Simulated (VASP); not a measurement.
# TiO2 (I4/mmm) in VASP: single point with r2SCAN

Aim: the single point of TiO2 with r2SCAN.

Everything below comes from runs of VASP 6.6.1. Logs are shortened: lines on timing, memory, paths and dates and some standing lists are left out, and cuts for length are marked.

### Step 1. The cell of the first run

It takes space group I4/mmm (No. 139, tetragonal). Conventional cell: a = 3.390 Å, b = 3.390 Å, c = 4.563 Å, α = 90.00°, β = 90.00°, γ = 90.00°. Within 2.7 Å of Ti (site symmetry 4/mmm) lie 8 O at 2.04 Å. Within 2.7 Å of O (site symmetry -4m2) lie 4 Ti at 2.04 Å and 6 O at 2.28 to 2.40 Å.

### Step 2. Single point, r2SCAN (uniaxial x strain -4.8%)

Input file POSCAR:

```
TiO2
1.0
    0.0000000000      2.3968272579      2.3968272579
    2.2813001841      0.0000000000      2.3968272579
    2.2813001841      2.3968272579      0.0000000000
Ti O
1 2
Direct
    0.0000000000      0.0000000000      0.0000000000
    0.2500000000      0.2500000000      0.2500000000
    0.7500000000      0.7500000000      0.7500000000
```

Input file INCAR.step1:

```
SYSTEM = TiO2
ALGO     = Normal         ! electronic algorithm
EDIFF    = 1E-5           ! SCF threshold, eV
ENCUT    = 1480           ! plane-wave cutoff, eV
GGA      = PE             ! functional
GGA_COMPAT= .False.      
ISMEAR   = 0              ! smearing method
LASPH    = .True.         ! aspherical terms in the spheres
LCHARG   = .False.        ! write CHGCAR
LREAL    = .False.        ! projectors in reciprocal space
LWAVE    = .True.         ! write WAVECAR
NBANDS   = 19             ! bands
NELM     = 120            ! most SCF steps
PREC     = Accurate       ! precision mode
SIGMA    = 0.01           ! smearing width, eV
```

Input file INCAR.step2:

```
SYSTEM = TiO2
ALGO     = Normal         ! electronic algorithm
EDIFF    = 1E-6           ! SCF threshold, eV
ENCUT    = 1480           ! plane-wave cutoff, eV
GGA_COMPAT= .False.      
ISIF     = 2              ! what is computed and relaxed
ISMEAR   = 0              ! smearing method
ISTART   = 1            
LASPH    = .True.         ! aspherical terms in the spheres
LCHARG   = .False.        ! write CHGCAR
LMIXTAU  = .True.       
LREAL    = .False.        ! projectors in reciprocal space
LWAVE    = .False.        ! write WAVECAR
METAGGA  = R2SCAN         ! meta-GGA
NBANDS   = 19             ! bands
NELM     = 120            ! most SCF steps
PREC     = Accurate       ! precision mode
SIGMA    = 0.01           ! smearing width, eV
```

Input file KPOINTS:

```
k-points
0
Gamma
  10 10 10
  0 0 0
```

Potentials or basis: VASP PAW PBE potentials, release 64 (Ti_sv, O_h).

Command:

```
$ cat potpaw_PBE.64/Ti_sv/POTCAR potpaw_PBE.64/O_h/POTCAR > POTCAR
$ cp INCAR.step1 INCAR
$ mpirun -np 1 vasp_std > vasp.out
$ cp INCAR.step2 INCAR
$ mpirun -np 1 vasp_std > vasp.out
```

OUTCAR:

```text
SYSTEM = TiO2
   EDIFF = 1E-6
   ENCUT = 1480
   ISIF = 2
   ISMEAR = 0
   ISTART = 1
   LASPH = .True.
   LREAL = .False.
   METAGGA = R2SCAN
   NELM = 120
   PREC = Accurate

 ion  position               nearest neighbor table
   1  0.000  0.000  0.000-   3 2.04   3 2.04   3 2.04   2 2.04   3 2.04   2 2.04   2 2.04   2 2.04

   2  0.250  0.250  0.250-   1 2.04   1 2.04   1 2.04   1 2.04
   3  0.750  0.750  0.750-   1 2.04   1 2.04   1 2.04   1 2.04

  LATTYP: Found a body centered tetragonal cell.
 ALAT       =     3.3896256148
 C/A-ratio  =     1.3460484687

  Lattice vectors:

 A1 = (  -2.2813001841,   0.0000000000,  -2.3968272579)
 A2 = (  -2.2813001841,   0.0000000000,   2.3968272579)
 A3 = (   2.2813001841,   2.3968272579,   0.0000000000)

Analysis of symmetry for initial positions (statically):
=====================================================================
 Subroutine PRICEL returns:
 Original cell was already a primitive cell.

 Routine SETGRP: Setting up the symmetry group for a
 body centered tetragonal supercell.

 Subroutine GETGRP returns: Found 16 space group operations
 (whereof 16 operations were pure point group operations)
 out of a pool of 16 trial point group operations.

The static configuration has the point symmetry D_4h.

Analysis of symmetry for dynamics (positions and initial velocities):
=====================================================================
 Subroutine PRICEL returns:
 Original cell was already a primitive cell.

 Routine SETGRP: Setting up the symmetry group for a
 body centered tetragonal supercell.

 Subroutine GETGRP returns: Found 16 space group operations
 (whereof 16 operations were pure point group operations)
 out of a pool of 16 trial point group operations.

The dynamic configuration has the point symmetry D_4h.

 Subroutine INISYM returns: Found 16 space group operations
 (whereof 16 operations are pure point group operations),
 and found     1 'primitive' translations

----------------------------------------------------------------------------------------

                                     Primitive cell

  volume of cell :      26.2111

  direct lattice vectors                    reciprocal lattice vectors
     0.000000000  2.396827258  2.396827258    -0.219173261  0.208609110  0.208609110
     2.281300184  0.000000000  2.396827258     0.219173261 -0.208609110  0.208609110
     2.281300184  2.396827258  0.000000000     0.219173261  0.208609110 -0.208609110

  length of vectors
     3.389625615  3.308944157  3.308944157     0.367522026  0.367522026  0.367522026

  position of ions in fractional coordinates (direct lattice)
     0.000000000  0.000000000  0.000000000
     0.250000000  0.250000000  0.250000000
     0.750000000  0.750000000  0.750000000

  ion indices of the primitive-cell ions
   primitive index   ion index
                 1           1
                 2           2
                 3           3

----------------------------------------------------------------------------------------

 KPOINTS: k-points

Automatic generation of k-mesh.
 Grid dimensions read from file:
 generate k-points for:   10   10   10

 Generating k-lattice:

  Cartesian coordinates                     Fractional coordinates (reciprocal lattice)
    -0.021917326  0.020860911  0.020860911     0.100000000  0.000000000  0.000000000
     0.021917326 -0.020860911  0.020860911     0.000000000  0.100000000 -0.000000000
     0.021917326  0.020860911 -0.020860911     0.000000000 -0.000000000  0.100000000

  Length of vectors
     0.036752203  0.036752203  0.036752203

  Shift w.r.t. Gamma in fractional coordinates (k-lattice)
     0.000000000  0.000000000  0.000000000

 Subroutine IBZKPT returns following result:
 ===========================================

 Found    102 irreducible k-points:

 Following reciprocal coordinates:
            Coordinates               Weight
  0.000000  0.000000  0.000000      1.000000
  0.100000 -0.000000 -0.000000      8.000000
  0.200000 -0.000000 -0.000000      8.000000
  0.300000  0.000000  0.000000      8.000000
  0.400000  0.000000  0.000000      8.000000
  0.500000  0.000000  0.000000      4.000000
[... 16 lines left out ...]
  0.300000  0.300000  0.000000      4.000000
  0.400000  0.300000  0.000000     16.000000
 [... further k-points ...]
   k-points           NKPTS =    102   k-points in BZ     NKDIM =    102   number of bands    NBANDS=     19
   number of dos      NEDOS =    301   number of ions     NIONS =      3
   total plane-waves  NPLWV =  84672
   dimension x,y,z NGX =    48 NGY =   42 NGZ =   42
   dimension x,y,z NGXF=    96 NGYF=   84 NGZF=   84
   ions per type =               1   2
   NGX,Y,Z   is equivalent  to a cutoff of  23.54, 21.10, 21.10 a.u.
   NGXF,Y,Z  is equivalent  to a cutoff of  47.08, 42.20, 42.20 a.u.
 SYSTEM =  TiO2
   PREC   = accura    normal or accurate (medium, high low for compatibility)
   ISTART =      1    job   : 0-new  1-cont  2-samecut
   ICHARG =      0    charge: 1-file 2-atom 10-const
   ISPIN  =      1    spin polarized calculation?
   LNONCOLLINEAR =      F non collinear calculations
   LSORBIT =      F    spin-orbit coupling
   LASPH  =      T    aspherical Exc in radial PAW
   ENCUT  = 1480.0 eV 108.78 Ry   10.43 a.u.  10.63 10.38 10.38*2*pi/ulx,y,z
   NELM   =    120;   NELMIN=  2; NELMDL=  0     # of ELM steps
   EDIFF  = 0.1E-05   stopping-criterion for ELM
   LREAL  =      F    real-space projection
   EDIFFG = 0.1E-04   stopping-criterion for IOM
   NSW    =      0    number of steps for IOM
   IBRION =     -1    ionic relax: 0-MD 1-quasi-New 2-CG
   NFREE  =      0    steps in history (QN), initial steepest desc. (CG)
   ISIF   =      2    stress and relaxation
   ISYM   =      2    0-nonsym 1-usesym 2-fastsym
   POTIM  = 0.5000    time-step for ionic-motion
   TEBEG  =    0.0;   TEEND  =   0.0 temperature during run
   PSTRESS=    0.0 pullay stress
   NELECT =      24.0000    total number of electrons
   NUPDOWN=      -1.0000    fix difference up-down
   EMIN   =  10.00;   EMAX   =-10.00  energy-range for DOS
   EFERMI =   0.00;   METHOD = LEGACY
   ISMEAR =     0;   SIGMA  =   0.01  broadening in eV -4-tet -1-fermi 0-gaus
   EFERMI_NEDOS =   21; number of points for ismear=-14 and -15
   IALGO  =     38    algorithm
   IMIX   =      4    mixing-type and parameters
     AMIX     =   0.40;   BMIX     =  1.00
     AMIX_MAG =   1.60;   BMIX_MAG =  1.00
  volume/ion in A,a.u.               =       8.74        58.96
  Fermi-wavevector in a.u.,A,eV,Ry     =   1.589705  3.004107 34.384137  2.527163
  Thomas-Fermi vector in A             =   2.688513
   LORBIT       =      0    0 simple, 1 ext, 2 COOP (PROOUT), +10 PAW based schemes
   METAGGA = R2SCAN    functional components
   LHFCALC =     F    Hartree Fock is set to
   AEXX    =    0.0000 exact exchange contribution
   IVDW    =     0    specifies the selected vdW correction
   LEPSILON=     F    determine dielectric tensor
   LRPA    =     F    only Hartree local field effects (RPA)
 non-spin polarized calculation
 Gauss-broadening in eV      SIGMA  =   0.01
  energy-cutoff  :     1480.00
  volume of cell :       26.21
 maximum number of plane-waves:      3415
 NGX is ok and might be reduce to    48

 number of electron      24.0000001 magnetization

 Free energy of the ion-electron system (eV)
  ---------------------------------------------------
  ext. energy  EPLUGINS =         0.00000000
  ---------------------------------------------------
  free energy    TOTEN  =       -33.97445423 eV

  energy without entropy =      -33.97445423  energy(sigma->0) =      -33.97445423

 E-fermi :   8.9483     XC(G=0): -13.3677

 val. band max:        8.8084895551   @ k =   0.0000   0.5000   0.5000
 cond. band min:       9.8286290172   @ k =   0.0000   0.0000   0.0000
 fundamental gap:      1.0201394621
 Fermi energy:         8.9482826366

 k-point     1 :       0.0000    0.0000    0.0000
  band No.  band energies     occupation
      1     -51.5150      2.00000
      2     -26.5570      2.00000
      3     -26.5521      2.00000
      4     -26.5520      2.00000
      5     -12.7707      2.00000
      6      -8.6149      2.00000
[... 11 lines left out ...]
     18      17.0426      0.00000
     19      23.6565      0.00000

 k-point     2 :       0.1000   -0.0000   -0.0000
  band No.  band energies     occupation
      1     -51.5120      2.00000
      2     -26.5869      2.00000
      3     -26.5581      2.00000
      4     -26.5564      2.00000
      5     -12.6372      2.00000
      6      -8.7777      2.00000
[... 11 lines left out ...]
     18      17.3879      0.00000
     19      23.7069      0.00000

 k-point     3 :       0.2000   -0.0000   -0.0000
  band No.  band energies     occupation
      1     -51.5043      2.00000
      2     -26.6713      2.00000
      3     -26.5677      2.00000
      4     -26.5661      2.00000
      5     -12.2743      2.00000
      6      -9.1790      2.00000
[... 11 lines left out ...]
     18      18.2702      0.00000
     19      23.6946      0.00000

 k-point     4 :       0.3000    0.0000    0.0000
  band No.  band energies     occupation
      1     -51.4948      2.00000
      2     -26.7730      2.00000
      3     -26.5817      2.00000
      4     -26.5759      2.00000
      5     -11.7863      2.00000
      6      -9.6487      2.00000
[... 407 lines left out ...]
     18      19.3505      0.00000
     19      24.1539      0.00000

 k-point    23 :       0.3000    0.3000    0.0000
  band No.  band energies     occupation
      1     -51.4892      2.00000
      2     -26.7880      2.00000
      3     -26.6230      2.00000
      4     -26.6022      2.00000
      5     -11.5046      2.00000
      6      -9.7485      2.00000
[... 11 lines left out ...]
     18      19.2694      0.00000
     19      23.8546      0.00000

 k-point    24 :       0.4000    0.3000    0.0000
  band No.  band energies     occupation
      1     -51.4832      2.00000
      2     -26.8324      2.00000
      3     -26.6423      2.00000
      4     -26.6166      2.00000
      5     -11.1655      2.00000
      6      -9.9791      2.00000
[... 11 lines left out ...]
     18      19.9002      0.00000
     19      24.2022      0.00000

 [... further k-points ...]

------------------------ aborting loop because EDIFF is reached ----------------------------------------

  FORCE on cell =-STRESS in cart. coord.  units (eV):
  Direction    XX          YY          ZZ          XY          YZ          ZX
  --------------------------------------------------------------------------------------
  -------------------------------------------------------------------------------------
  Total        6.1714088      1.1008567      1.1008567      0.0000000      0.0000000      0.0000000
  in kB      377.2324114     67.2907682     67.2907682      0.0000000      0.0000000      0.0000000
  external PRESSURE =     170.6046493 kB  Pullay stress =       0.0000000 kB

 VOLUME and BASIS-vectors are now :
 -----------------------------------------------------------------------------
  energy-cutoff  :     1480.00
  volume of cell :       26.21
      direct lattice vectors                 reciprocal lattice vectors
     0.000000000  2.396827258  2.396827258    -0.219173261  0.208609110  0.208609110
     2.281300184  0.000000000  2.396827258     0.219173261 -0.208609110  0.208609110
     2.281300184  2.396827258  0.000000000     0.219173261  0.208609110 -0.208609110

 POSITION                                       TOTAL-FORCE (eV/Angst)
 -----------------------------------------------------------------------------------
      0.00000      0.00000      0.00000        -0.000000      0.000000     -0.000000
      1.14065      1.19841      1.19841         0.000000     -0.000000     -0.000000
      3.42195      3.59524      3.59524        -0.000000      0.000000      0.000000
 -----------------------------------------------------------------------------------
    total drift:                               -0.000000     -0.000000      0.000000

  FREE ENERGIE OF THE ION-ELECTRON SYSTEM (eV)
  ---------------------------------------------------
  free  energy   TOTEN  =       -33.9744542317 eV

  energy  without entropy=      -33.9744542317  energy(sigma->0) =      -33.97445423
```

Run time: 14 min. Hardware: 1 thread of Intel Xeon Platinum 8259CL at 2.50GHz (Skylake/Cascade Lake), shared host; peak memory 0.47 GiB.

Results:

- Free energy: -33.9745 eV
- Pressure: 17.1 GPa
- Band gap on the k mesh: 1.02 eV (least direct gap 1.83 eV)

Caveat: the cell differs from its parent crystal (uniaxial x strain -4.8%); the stress differs along the axes, from 7 to 38 GPa; the structure was generated, so it needn't be the stable form of TiO2; the PAW data sets were made with another functional, which shifts forces and pressure a little. A k mesh can miss the band edges.
